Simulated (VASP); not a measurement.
# Yb (P6_3/mmc) in VASP: further runs

Yb is run at these levels: r2SCAN; tasks: single point.

All numbers are computed with VASP 6.6.1; they aren't measurements. Logs are shortened: lines on timing, memory, paths and dates and some standing lists are left out, and cuts for length are marked.

### 1 The cell of the first run

Symmetry: P6_3/mmc, No. 194, hexagonal system. The conventional cell has a = 3.710 Å, b = 3.710 Å, c = 6.132 Å, α = 90.00°, β = 90.00°, γ = 120.00°. Within 4.9 Å of Yb (site symmetry -6m2) lie 12 Yb at 3.71 to 3.74 Å.

This isn't the form of Yb at room conditions, which is fcc.

### 2 Single point, r2SCAN (36.54 Å³/atom)

Contents of POSCAR:

```
Yb
1.0
    3.7095658954      0.0000000000      0.0000000000
   -1.8547829477      3.2125783024      0.0000000000
    0.0000000000      0.0000000000      6.1322166422
Yb
2
Direct
    0.3333333333      0.6666666667      0.2500000000
    0.6666666667      0.3333333333      0.7500000000
```

Contents of INCAR.step1:

```
SYSTEM = Yb
ALGO = Normal
EDIFF = 1E-4
ENCUT = 520
GGA = PE
ISMEAR = -1
LASPH = .True.
LCHARG = .False.
LREAL = .False.
LWAVE = .True.
NBANDS = 31
NELM = 80
PREC = Accurate
SIGMA = 0.1
```

Contents of INCAR.step2:

```
SYSTEM = Yb
ALGO = Normal
EDIFF = 1E-6
ENCUT = 520
ISIF = 2
ISMEAR = -1
ISTART = 1
LASPH = .True.
LCHARG = .True.
LELF = .True.
LMIXTAU = .True.
LREAL = .False.
LVHAR = .True.
LWAVE = .False.
METAGGA = R2SCAN
NBANDS = 31
NELM = 80
PREC = Accurate
SIGMA = 0.1
```

Contents of KPOINTS:

```
k-points
0
Gamma
  11 11 6
  0 0 0
```

Potentials or basis: VASP PAW PBE potentials, release 64 (Yb).

Command:

```console
$ cat potpaw_PBE.64/Yb/POTCAR > POTCAR
$ cp INCAR.step1 INCAR
$ mpirun -np 1 vasp_std > vasp.out
$ cp INCAR.step2 INCAR
$ mpirun -np 1 vasp_std > vasp.out
```

OUTCAR:

```text
SYSTEM = Yb
   EDIFF = 1E-6
   ENCUT = 520
   ISIF = 2
   ISMEAR = -1
   ISTART = 1
   LASPH = .True.
   LREAL = .False.
   METAGGA = R2SCAN
   NELM = 80
   PREC = Accurate

 ion  position               nearest neighbor table
   1  0.333  0.667  0.250-   2 3.74   2 3.74   2 3.74   2 3.74   2 3.74   2 3.74
   2  0.667  0.333  0.750-   1 3.74   1 3.74   1 3.74   1 3.74   1 3.74   1 3.74

  LATTYP: Found a hexagonal cell.
 ALAT       =     3.7095658954
 C/A-ratio  =     1.6530820088

  Lattice vectors:

 A1 = (   3.7095658954,   0.0000000000,   0.0000000000)
 A2 = (  -1.8547829477,   3.2125783024,   0.0000000000)
 A3 = (   0.0000000000,   0.0000000000,   6.1322166422)

Analysis of symmetry for initial positions (statically):
=====================================================================
 Subroutine PRICEL returns:
 Original cell was already a primitive cell.

 Routine SETGRP: Setting up the symmetry group for a
 hexagonal supercell.

 Subroutine GETGRP returns: Found 24 space group operations
 (whereof 12 operations were pure point group operations)
 out of a pool of 24 trial point group operations.

The static configuration has the point symmetry D_3d.
 The point group associated with its full space group is D_6h.

Analysis of symmetry for dynamics (positions and initial velocities):
=====================================================================
 Subroutine PRICEL returns:
 Original cell was already a primitive cell.

 Routine SETGRP: Setting up the symmetry group for a
 hexagonal supercell.

 Subroutine GETGRP returns: Found 24 space group operations
 (whereof 12 operations were pure point group operations)
 out of a pool of 24 trial point group operations.

The dynamic configuration has the point symmetry D_3d.
 The point group associated with its full space group is D_6h.

 Subroutine INISYM returns: Found 24 space group operations
 (whereof 12 operations are pure point group operations),
 and found     1 'primitive' translations

----------------------------------------------------------------------------------------

                                     Primitive cell

  volume of cell :      73.0793

  direct lattice vectors                    reciprocal lattice vectors
     3.709565895  0.000000000  0.000000000     0.269573322  0.155638230  0.000000000
    -1.854782948  3.212578302  0.000000000     0.000000000  0.311276460  0.000000000
     0.000000000  0.000000000  6.132216642     0.000000000  0.000000000  0.163073169

  length of vectors
     3.709565895  3.709565895  6.132216642     0.311276460  0.311276460  0.163073169

  position of ions in fractional coordinates (direct lattice)
     0.333333333  0.666666667  0.250000000
     0.666666667  0.333333333  0.750000000

  ion indices of the primitive-cell ions
   primitive index   ion index
                 1           1
                 2           2

----------------------------------------------------------------------------------------

 KPOINTS: k-points

Automatic generation of k-mesh.
 Grid dimensions read from file:
 generate k-points for:   11   11    6

 Generating k-lattice:

  Cartesian coordinates                     Fractional coordinates (reciprocal lattice)
     0.024506666  0.014148930  0.000000000     0.090909091  0.000000000  0.000000000
     0.000000000  0.028297860  0.000000000     0.000000000  0.090909091  0.000000000
     0.000000000  0.000000000  0.027178861     0.000000000  0.000000000  0.166666667

  Length of vectors
     0.028297860  0.028297860  0.027178861

  Shift w.r.t. Gamma in fractional coordinates (k-lattice)
     0.000000000  0.000000000  0.000000000

 Subroutine IBZKPT returns following result:
 ===========================================

 Found     64 irreducible k-points:

 Following reciprocal coordinates:
            Coordinates               Weight
  0.000000  0.000000  0.000000      1.000000
  0.090909  0.000000  0.000000      6.000000
  0.181818  0.000000  0.000000      6.000000
  0.272727  0.000000  0.000000      6.000000
  0.363636  0.000000  0.000000      6.000000
  0.454545  0.000000  0.000000      6.000000
[... 16 lines left out ...]
  0.090909  0.090909  0.166667     12.000000
  0.181818  0.090909  0.166667     24.000000
 [... further k-points ...]
   k-points           NKPTS =     64   k-points in BZ     NKDIM =     64   number of bands    NBANDS=     31
   number of dos      NEDOS =    301   number of ions     NIONS =      2
   total plane-waves  NPLWV =  37632
   dimension x,y,z NGX =    28 NGY =   28 NGZ =   48
   dimension x,y,z NGXF=    56 NGYF=   56 NGZF=   96
   ions per type =               2
   NGX,Y,Z   is equivalent  to a cutoff of  12.55, 12.55, 13.01 a.u.
   NGXF,Y,Z  is equivalent  to a cutoff of  25.10, 25.10, 26.03 a.u.
 SYSTEM =  Yb
   PREC   = accura    normal or accurate (medium, high low for compatibility)
   ISTART =      1    job   : 0-new  1-cont  2-samecut
   ICHARG =      0    charge: 1-file 2-atom 10-const
   ISPIN  =      1    spin polarized calculation?
   LNONCOLLINEAR =      F non collinear calculations
   LSORBIT =      F    spin-orbit coupling
   LASPH  =      T    aspherical Exc in radial PAW
   ENCUT  =  520.0 eV  38.22 Ry    6.18 a.u.   6.90  6.90 11.40*2*pi/ulx,y,z
   NELM   =     80;   NELMIN=  2; NELMDL=  0     # of ELM steps
   EDIFF  = 0.1E-05   stopping-criterion for ELM
   LREAL  =      F    real-space projection
   EDIFFG = 0.1E-04   stopping-criterion for IOM
   NSW    =      0    number of steps for IOM
   IBRION =     -1    ionic relax: 0-MD 1-quasi-New 2-CG
   NFREE  =      0    steps in history (QN), initial steepest desc. (CG)
   ISIF   =      2    stress and relaxation
   ISYM   =      2    0-nonsym 1-usesym 2-fastsym
   POTIM  = 0.5000    time-step for ionic-motion
   TEBEG  =    0.0;   TEEND  =   0.0 temperature during run
   PSTRESS=    0.0 pullay stress
   NELECT =      48.0000    total number of electrons
   NUPDOWN=      -1.0000    fix difference up-down
   EMIN   =  10.00;   EMAX   =-10.00  energy-range for DOS
   EFERMI =   0.00;   METHOD = LEGACY
   ISMEAR =    -1;   SIGMA  =   0.10  broadening in eV -4-tet -1-fermi 0-gaus
   EFERMI_NEDOS =   21; number of points for ismear=-14 and -15
   IALGO  =     38    algorithm
   IMIX   =      4    mixing-type and parameters
     AMIX     =   0.40;   BMIX     =  1.00
     AMIX_MAG =   1.60;   BMIX_MAG =  1.00
  volume/ion in A,a.u.               =      36.54       246.58
  Fermi-wavevector in a.u.,A,eV,Ry     =   1.423062  2.689197 27.553231  2.025105
  Thomas-Fermi vector in A             =   2.543699
   LORBIT       =      0    0 simple, 1 ext, 2 COOP (PROOUT), +10 PAW based schemes
   METAGGA = R2SCAN    functional components
   LHFCALC =     F    Hartree Fock is set to
   AEXX    =    0.0000 exact exchange contribution
   IVDW    =     0    specifies the selected vdW correction
   LEPSILON=     F    determine dielectric tensor
   LRPA    =     F    only Hartree local field effects (RPA)
 non-spin polarized calculation
  energy-cutoff  :      520.00
  volume of cell :       73.08
 maximum number of plane-waves:      1988
 NGX is ok and might be reduce to    28

 number of electron      48.0000004 magnetization

 Free energy of the ion-electron system (eV)
  ---------------------------------------------------
  ext. energy  EPLUGINS =         0.00000000
  ---------------------------------------------------
  free energy    TOTEN  =       -71.12420873 eV

  energy without entropy =      -70.92444563  energy(sigma->0) =      -71.02432718

 E-fermi :   1.4752     XC(G=0): -10.0688

 val. band max:        1.4695088021   @ k =   0.1818   0.0000   0.0000
 cond. band min:       1.4807737200   @ k =   0.2727   0.2727   0.1667
 fundamental gap:      0.0112649178
 Fermi energy:         1.4752479869

 k-point     1 :       0.0000    0.0000    0.0000
  band No.  band energies     occupation
      1     -51.9759      2.00000
      2     -51.9605      2.00000
      3     -23.8339      2.00000
      4     -23.5709      2.00000
      5     -23.5708      2.00000
      6     -23.5306      2.00000
[... 23 lines left out ...]
     30       5.1643      0.00000
     31       5.9868      0.00000

 k-point     2 :       0.0909    0.0000    0.0000
  band No.  band energies     occupation
      1     -51.9747      2.00000
      2     -51.9599      2.00000
      3     -23.8253      2.00000
      4     -23.5912      2.00000
      5     -23.5772      2.00000
      6     -23.5516      2.00000
[... 23 lines left out ...]
     30       5.3365      0.00000
     31       5.6465      0.00000

 k-point     3 :       0.1818    0.0000    0.0000
  band No.  band energies     occupation
      1     -51.9714      2.00000
      2     -51.9582      2.00000
      3     -23.8012      2.00000
      4     -23.6461      2.00000
      5     -23.6071      2.00000
      6     -23.5936      2.00000
[... 23 lines left out ...]
     30       5.2712      0.00000
     31       5.3653      0.00000

 k-point     4 :       0.2727    0.0000    0.0000
  band No.  band energies     occupation
      1     -51.9670      2.00000
      2     -51.9563      2.00000
      3     -23.7659      2.00000
      4     -23.7184      2.00000
      5     -23.6774      2.00000
      6     -23.6143      2.00000
[... 23 lines left out ...]
     30       5.8543      0.00000
     31       6.0153      0.00000

 k-point     5 :       0.3636    0.0000    0.0000
  band No.  band energies     occupation
      1     -51.9627      2.00000
      2     -51.9548      2.00000
      3     -23.7849      2.00000
      4     -23.7399      2.00000
      5     -23.7268      2.00000
      6     -23.6329      2.00000
[... 23 lines left out ...]
     30       6.5750      0.00000
     31       7.0373      0.00000
[... 542 lines left out ...]
     30       6.5533      0.00000
     31       6.8429      0.00000

 k-point    22 :       0.4545    0.0000    0.1667
  band No.  band energies     occupation
      1     -51.9594      2.00000
      2     -51.9546      2.00000
      3     -23.8327      2.00000
      4     -23.7885      2.00000
      5     -23.6770      2.00000
      6     -23.6392      2.00000
[... 23 lines left out ...]
     30       7.2586      0.00000
     31       7.4703      0.00000

 k-point    23 :       0.0909    0.0909    0.1667
  band No.  band energies     occupation
      1     -51.9715      2.00000
      2     -51.9597      2.00000
      3     -23.7933      2.00000
      4     -23.6199      2.00000
      5     -23.6073      2.00000
      6     -23.5807      2.00000
[... 23 lines left out ...]
     30       5.3635      0.00000
     31       5.8265      0.00000

 k-point    24 :       0.1818    0.0909    0.1667
  band No.  band energies     occupation
      1     -51.9679      2.00000
      2     -51.9577      2.00000
      3     -23.7729      2.00000
      4     -23.6755      2.00000
      5     -23.6629      2.00000
      6     -23.6033      2.00000
[... 23 lines left out ...]
     30       5.5891      0.00000
     31       5.9510      0.00000

 [... further k-points ...]

------------------------ aborting loop because EDIFF is reached ----------------------------------------

  FORCE on cell =-STRESS in cart. coord.  units (eV):
  Direction    XX          YY          ZZ          XY          YZ          ZX
  --------------------------------------------------------------------------------------
  -------------------------------------------------------------------------------------
  Total       -0.4656963     -0.4656963     -0.4360108      0.0000000      0.0000000     -0.0000000
  in kB      -10.2098430    -10.2098430     -9.5590232      0.0000000      0.0000000     -0.0000000
  external PRESSURE =      -9.9929031 kB  Pullay stress =       0.0000000 kB

 VOLUME and BASIS-vectors are now :
 -----------------------------------------------------------------------------
  energy-cutoff  :      520.00
  volume of cell :       73.08
      direct lattice vectors                 reciprocal lattice vectors
     3.709565895  0.000000000  0.000000000     0.269573322  0.155638230  0.000000000
    -1.854782948  3.212578302  0.000000000     0.000000000  0.311276460  0.000000000
     0.000000000  0.000000000  6.132216642     0.000000000  0.000000000  0.163073169

 POSITION                                       TOTAL-FORCE (eV/Angst)
 -----------------------------------------------------------------------------------
     -0.00000      2.14172      1.53305         0.000000      0.000000     -0.000000
      1.85478      1.07086      4.59916        -0.000000     -0.000000      0.000000
 -----------------------------------------------------------------------------------
    total drift:                               -0.000000      0.000000      0.000000

  FREE ENERGIE OF THE ION-ELECTRON SYSTEM (eV)
  ---------------------------------------------------
  free  energy   TOTEN  =       -71.1242087349 eV

  energy  without entropy=      -70.9244456251  energy(sigma->0) =      -71.02432718
```

Wall time 18 min (1 thread of AMD EPYC 9R45 (Zen 5), shared host); peak memory 0.26 GiB.

Results:

```yaml
Free_energy: -71.1242 eV
Pressure: -1.0 GPa
Band_gap_on_the_k_mesh: zero (bands 24 and 25 overlap by 0.14 eV)
```

Caveat: the PAW data sets were made with another functional, which shifts forces and pressure a little; spin-orbit coupling is left out, which moves the levels of the heavy elements. Spin polarisation is off, so any magnetic state and its effect on volume and gap are missing.

### 3 Single point, r2SCAN (37.95 Å³/atom)

This run uses another cell than the first one, of 37.95 Å³/atom.

Contents of POSCAR:

```
Yb
1.0
    3.7565274111      0.0000000000      0.0000000000
   -1.8782637055      3.2532481680      0.0000000000
    0.0000000000      0.0000000000      6.2098478789
Yb
2
Direct
    0.3333333333      0.6666666667      0.2500000000
    0.6666666667      0.3333333333      0.7500000000
```

Contents of INCAR.step1:

```
PREC = Accurate
ENCUT = 520
ISMEAR = -1
SIGMA = 0.1
LREAL = False
LASPH = True
NELM = 60
NBANDS = 31
GGA = PE
ALGO = Normal
EDIFF = 1E-4
LWAVE = True
LCHARG = False
```

Contents of INCAR.step2:

```
PREC = Accurate
ENCUT = 520
EDIFF = 1E-7
ISMEAR = -1
SIGMA = 0.1
LREAL = False
LASPH = True
NELM = 60
ALGO = Normal
ISIF = 2
LWAVE = False
LCHARG = False
METAGGA = R2SCAN
LMIXTAU = True
NBANDS = 31
ISTART = 1
```

Contents of KPOINTS:

```
Automatic mesh
0
Gamma
  11 11 6
```

Potentials or basis: VASP PAW PBE potentials, release 64 (Yb).

Command:

```console
$ cat potpaw_PBE.64/Yb/POTCAR > POTCAR
$ cp INCAR.step1 INCAR
$ mpirun -np 1 vasp_std > vasp.out
$ cp INCAR.step2 INCAR
$ mpirun -np 1 vasp_std > vasp.out
```

Wall time 22 min (1 thread of AMD EPYC 9R45 (Zen 5), shared host); peak memory 0.26 GiB.

It converged, with:

```yaml
Free_energy: -71.1042 eV
Pressure: -1.5 GPa
Band_gap_on_the_k_mesh: zero (bands 24 and 25 overlap by 0.14 eV)
```

Levels at points of the mesh, in eV from the Fermi level:
| k point | band 22 | band 23 | band 24 | band 25 | band 26 | band 27 |
| --- | --- | --- | --- | --- | --- | --- |
| (0.00, 0.00, 0.00) | -0.46 | -0.46 | -0.45 | 0.05 | 2.98 | 3.05 |
| (0.00, 0.00, 0.50) | -0.45 | -0.45 | -0.45 | 1.60 | 1.60 | 3.05 |

Caveat: the PAW data sets were made with another functional, which shifts forces and pressure a little; spin-orbit coupling is left out, which moves the levels of the heavy elements. Spin polarisation is off, so any magnetic state and its effect on volume and gap are missing.

### 4 Single point, r2SCAN (39.35 Å³/atom)

This run uses another cell than the first one, of 39.35 Å³/atom.

Contents of POSCAR:

```
Yb
1.0
    3.8023432363      0.0000000000      0.0000000000
   -1.9011716181      3.2929258366      0.0000000000
    0.0000000000      0.0000000000      6.2855851953
Yb
2
Direct
    0.3333333333      0.6666666667      0.2500000000
    0.6666666667      0.3333333333      0.7500000000
```

Contents of INCAR.step1:

```
ALGO = Normal
EDIFF = 1E-4
ENCUT = 520
GGA = PE
ISMEAR = -1
LASPH = T
LCHARG = F
LREAL = F
LWAVE = T
NBANDS = 31
NELM = 60
PREC = Accurate
SIGMA = 0.1
```

Contents of INCAR.step2:

```
ALGO = Normal
EDIFF = 1E-6
ENCUT = 520
ISIF = 2
ISMEAR = -1
ISTART = 1
LASPH = T
LCHARG = T
LELF = T
LMIXTAU = T
LREAL = F
LVHAR = T
LWAVE = F
METAGGA = R2SCAN
NBANDS = 31
NELM = 60
PREC = Accurate
SIGMA = 0.1
```

Contents of KPOINTS:

```
k-points
0
Gamma
  11 11 6
```

Command:

```console
$ cat potpaw_PBE.64/Yb/POTCAR > POTCAR
$ cp INCAR.step1 INCAR
$ mpirun -np 1 vasp_std > vasp.out
$ cp INCAR.step2 INCAR
$ mpirun -np 1 vasp_std > vasp.out
```

It took 21 min on 1 thread of AMD EPYC 9R45 (Zen 5), shared host; peak memory 0.27 GiB.

Results (log left out):

```
Free energy            : -71.0750 eV
Pressure               : -2.7 GPa
Band gap on the k mesh : zero (bands 24 and 25 overlap by 0.17 eV)
```

Levels at points of the mesh, in eV from the Fermi level:
```tsv
k point	band 21	band 22	band 23	band 24	band 25	band 26	band 27	band 28
(0.00, 0.00, 0.00)	-0.46	-0.46	-0.46	-0.45	-0.01	2.94	3.01	3.01
(0.00, 0.00, 0.50)	-0.45	-0.45	-0.45	-0.45	1.58	1.58	3.02	3.02
```

Caveat: the PAW data sets were made with another functional, which shifts forces and pressure a little; spin-orbit coupling is left out, which moves the levels of the heavy elements.

### 5 Summary

```csv
cell,gap on the mesh (eV),pressure (GPa)
"a = 3.710, b = 3.710, c = 6.132 Å, angles 90.0, 90.0, 120.0°, 2 atoms",none,-1.0
"a = 3.757, b = 3.757, c = 6.210 Å, angles 90.0, 90.0, 120.0°, 2 atoms",none,-1.5
"a = 3.802, b = 3.802, c = 6.286 Å, angles 90.0, 90.0, 120.0°, 2 atoms",none,-2.7
```

Alike in all rows: task single point; level r2SCAN; potentials or basis VASP PAW PBE potentials, release 64 (Yb); no spin polarisation; k mesh 11 × 11 × 6; cutoff (eV) 520; smearing fermi-dirac 0.1 eV.

Caveats: the PAW data sets were made with another functional, which shifts forces and pressure a little; spin-orbit coupling is left out, which moves the levels of the heavy elements.

Absolute energies hang on the potentials; compare differences alone.

The gap in the log of VASP goes by the Fermi energy; the results here count the filled bands.